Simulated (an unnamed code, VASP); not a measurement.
One calculation of HfBF, two programs

File INCAR:

```
SYSTEM = HfBF
  PREC = Accurate
  ENCUT = 600
  EDIFF = 1E-7
  ISMEAR = 0
  SIGMA = 0.1
  LREAL = .FALSE.
  LASPH = .TRUE.
  NELM = 60
  ALGO = Normal
  ISIF = 3
  LWAVE = .FALSE.
  LCHARG = .FALSE.
  GGA = PE
  IBRION = 2
  NSW = 90
  EDIFFG = -0.04
```

KPOINTS

```
Automatic mesh
0
G
  6 6 4
  0 0 0
```

The input POSCAR:

```
HfBF
1.0
    3.3547185900      0.0000000000      0.0000000000
    0.0000000000      3.3547185900      0.0000000000
    0.0000000000      0.0000000000      6.4141341700
Hf B F
2 2 2
Direct
    0.0000000000      0.0000000000      0.7500000000
    0.0000000000      0.0000000000      0.2500000000
    0.5000000000      0.0000000000      0.5000000000
    0.0000000000      0.5000000000      0.0000000000
    0.5000000000      0.5000000000      0.0000000000
    0.5000000000      0.5000000000      0.5000000000
```

Input for the unnamed code:

```yaml
crystal:
  lattice:
    - [3.35471859, 0.0, 0.0]
    - [0.0, 3.35471859, 0.0]
    - [0.0, 0.0, 6.41413417]
  atoms:
    - { symbol: Hf, position: [0.0, 0.0, 0.75] }
    - { symbol: Hf, position: [0.0, 0.0, 0.25] }
    - { symbol: B, position: [0.5, 0.0, 0.5] }
    - { symbol: B, position: [0.0, 0.5, 0.0] }
    - { symbol: F, position: [0.5, 0.5, 0.0] }
    - { symbol: F, position: [0.5, 0.5, 0.5] }
basis:
  ecutwfc: 420
kpoints:
  mp_grid: { grid: [6, 6, 4] }
hamiltonian:
  xc: pbe
scf:
  occupations: { method: gaussian, width: 0.1 }
  lower_state_search: "off"
output:
  forces: true
  stress: true
  eigenvalues: true
relax:
  adjacent_minimum: "off"
  f_tol: 0.04
  max_steps: 70
  cell: { stress_tol: 0.4 }
```

Change from the starting cell: species swapped into the TbCoC type (P4_2/mmc, No. 131).

Alike in both runs: task relaxation of cell and atoms; functional PBE; k mesh 6 × 6 × 4; occupations gaussian, width 0.1 eV; no spin polarisation.

|  | VASP | unnamed code |
| --- | --- | --- |
| version | VASP 6.6.1 | unnamed code |
| potentials or method | VASP PAW PBE potentials, release 64 (Hf_pv, B, F), cutoff 600 eV | scalar-relativistic, plane waves, PAW |
| valence electrons in the cell | 40 | 72 |

The unnamed code gave:

```
gap on the k mesh at the Fermi level, each at its own relaxed structure (eV) : none
relaxed volume (Å³/atom)                                                     : 14.62
relaxed length of the cell vector where the two differ most in proportion (Å)              : 6.136
```

Problem. Which values does VASP return?

Solution. gap on the k mesh at the Fermi level, each at its own relaxed structure (eV): none; relaxed volume (Å³/atom): 14.54; relaxed length of the cell vector where the two differ most in proportion (Å): 6.125.

A gap of «none» marks a metal or a gap that the smearing closes. VASP's potentials hold 40 valence electrons a cell and the unnamed code's 72, so a difference there can come from the potentials and not from the codes.

Neither program's run includes spin-orbit coupling. Noted on VASP's run: the volume moved by over 15 %.

Cost of the runs:

|  | unnamed code | VASP |
| --- | --- | --- |
| wall time | 63 s | not given |
| run on | 1 thread | 1 core |
| processor | Arm Neoverse V1 | virtual AMD Turin |
| launch command | `dft run input.yaml --threads 1 --pin off --max-ram 2560MiB --backend cpu --events-out ev --progress --plain --runs-dir out` | `mpirun -np 1 vasp_std > vasp.out` |

Each time is that of a single run on a shared host, so it is rough. The unnamed code's time covers its whole relaxation, of 9 steps. The unnamed code was a development build. These times show the scale of the cost.
